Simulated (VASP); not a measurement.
The system is TiSnS4.

```
Ti Sn S
1.0
     3.98883    0.00000    0.00000
    -1.99441    3.45443    0.00000
     0.00000    0.00000    8.49721
Ti Sn S
1 1 4
Direct
  0.00000 0.00000 0.00000
  0.00000 0.00000 0.50000
  0.33333 0.66667 0.74314
  0.33333 0.66667 0.25686
  0.66667 0.33333 0.74314
  0.66667 0.33333 0.25686
```

The cell was generated, and may not be a known phase.

```yaml
Program: VASP 6.6.1
Task: relaxation of cell and atoms
Functional: PBE
Potentials_or_basis: VASP PAW PBE potentials, release 64 (Ti_sv, Sn_d, S)
Cutoff: 500 eV
k_mesh: 4 × 4 × 2
Occupations: gaussian, width 0.15 eV
Spin: collinear spin
Starting_moments: "[1.0, 0.0, 0.0, 0.0, 0.0, 0.0] μB"
```

At the start: pressure 4.9 GPa; volume 19.51 Å³/atom.

Problem. How do energy, volume and symmetry change on relaxing?

Solution. Over 10 steps the energy falls by 535.7 meV/atom and the volume is 18.37 Å³/atom (-5.9 %); space group P6/mmm (No. 191, to 0.1 Å) before and after; moment 0.00 μB per cell.

The path:
| step | energy change (eV) | largest force (eV/Å) | pressure (GPa) | volume (Å³) |
| --- | --- | --- | --- | --- |
| 1 | 0.0000 | 0.8942 | 4.87 | 117.08 |
| 2 | -1.8409 | 0.8608 | -3.89 | 126.39 |
| 3 | -2.1268 | 0.8317 | -6.50 | 129.82 |
| 4 | -2.8754 | 0.8126 | -2.34 | 115.62 |
| 5 | -2.9858 | 0.7241 | 0.84 | 109.00 |
| 6 | -3.0994 | 0.4080 | 0.58 | 109.17 |
| 7 | -3.1958 | 0.0688 | 0.20 | 109.41 |
| 8 | -3.1976 | 0.0330 | 0.30 | 109.46 |
| 9 | -3.1977 | 0.0113 | 0.27 | 109.45 |
| 10 | -3.2141 | 0.0574 | -0.11 | 110.23 |

Final structure:
```
CELL_PARAMETERS angstrom
4.38681 0.00000 0.00000
-2.19340 3.79909 0.00000
0.00000 0.00000 6.61425
ATOMIC_POSITIONS crystal
Ti 0.00000 0.00000 0.00000
Sn 0.00000 0.00000 0.50000
S 0.33333 0.66667 0.78291
S 0.33333 0.66667 0.21709
S 0.66667 0.33333 0.78291
S 0.66667 0.33333 0.21709
```

Caveat: the k points lie up to 0.47 Å⁻¹ apart in the final cell, too coarse for converged energies and pressures of a metal; a cell axis changed by over 15 % at a fixed basis, so the end point is rough; the relaxation stopped at a loose force limit of 0.08 eV/Å, so its end isn't a converged minimum.

The PBE cell relaxation behind this (6 atoms in its input) took 16 min (wall time) on one MPI rank of virtual AMD Turin. Command: `mpirun -np 1 vasp_std > vasp.out`. The host was shared, so the time is rough.
